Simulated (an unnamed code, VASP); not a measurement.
One calculation of VN2, two programs

The input INCAR:

```
ALGO     = Normal         # electronic algorithm
EDIFF    = 1E-7           # SCF threshold, eV
ENCUT    = 520            # plane-wave cutoff, eV
GGA      = PE             # functional
ISIF     = 2              # what is computed and relaxed
ISMEAR   = 0              # smearing method
LASPH    = T              # aspherical terms in the spheres
LCHARG   = T              # write CHGCAR
LELF     = T              # ELF
LREAL    = F              # projectors in reciprocal space
LVHAR    = T            
LWAVE    = F              # write WAVECAR
NBANDS   = 32             # bands
NELM     = 60             # most SCF steps
PREC     = Accurate       # precision mode
SIGMA    = 0.15           # smearing width, eV
```

Contents of KPOINTS:

```
k-points
0
Gamma
  16 16 16
```

Contents of POSCAR:

```
VN2
1.0
   -2.0995152647      2.0995152647      2.3600290217
    2.0995152647     -2.0995152647      2.3600290217
    2.0995152647      2.0995152647     -2.3600290217
V N
2 4
Direct
    0.2500000000      0.2500000000      0.0000000000
    0.7500000000      0.7500000000      0.0000000000
    0.1135731475      0.6135731475      0.7271462950
    0.6135731475      0.8864268525      0.5000000000
    0.8864268525      0.3864268525      0.2728537050
    0.3864268525      0.1135731475      0.5000000000
```

Input for the unnamed code:

```yaml
crystal:
  lattice:
    - [-2.0995152647, 2.0995152647, 2.3600290217]
    - [2.0995152647, -2.0995152647, 2.3600290217]
    - [2.0995152647, 2.0995152647, -2.3600290217]
  atoms:
    - { symbol: V, position: [0.25, 0.25, 0.0] }
    - { symbol: V, position: [0.75, 0.75, 0.0] }
    - { symbol: "N", position: [0.1135731475, 0.6135731475, 0.727146295] }
    - { symbol: "N", position: [0.6135731475, 0.8864268525, 0.5] }
    - { symbol: "N", position: [0.8864268525, 0.3864268525, 0.272853705] }
    - { symbol: "N", position: [0.3864268525, 0.1135731475, 0.5] }
basis:
  ecutwfc: 420
kpoints:
  mp_grid: { grid: [16, 16, 16] }
hamiltonian:
  xc: pbe
scf:
  occupations: { method: gaussian, width: 0.15 }
output:
  forces: true
  stress: true
  eigenvalues: true
```

Change from the starting cell: strain -0.025 along x and y, -0.050 along z, atoms carried along.

Alike in both runs: task single point; functional PBE; k mesh 16 × 16 × 16; occupations gaussian, width 0.15 eV; no spin polarisation.

```csv
,VASP,unnamed code
version,VASP 6.6.1,unnamed code
potentials or method,"VASP PAW PBE potentials, release 64 (V_sv, N)","scalar-relativistic, plane waves, PAW"
plane-wave cutoff (eV),520,420
valence electrons in the cell,46,46
```

```csv
,VASP,unnamed code,unnamed code less VASP
gap on the k mesh at the Fermi level (eV),none,none,-
pressure (GPa),41.9,40.8,-1.18
"traceless stress, the component that is largest in VASP (GPa)",7.28,7.42,+0.137
rms of the force components (eV/Å),0.365,0.346,-0.0194
```

Atom by atom the forces differ by 0.019 eV/Å (rms over components). A gap of «none» marks a metal or a gap that the smearing closes. Both programs put the cell under a high pressure, so it lies far from rest at this level.

Cost of the runs:

- unnamed code: 5.7 s of wall time on 2 threads of an Intel Xeon 6975P-C (Granite Rapids), started by `dft run input.yaml --threads 2 --pin off --max-ram 5120MiB --backend cpu --events-out ev --progress --plain --runs-dir out`.

Each run was timed once on a shared host, so it is rough. A time includes anything else that the run computed. The unnamed code was a development build.
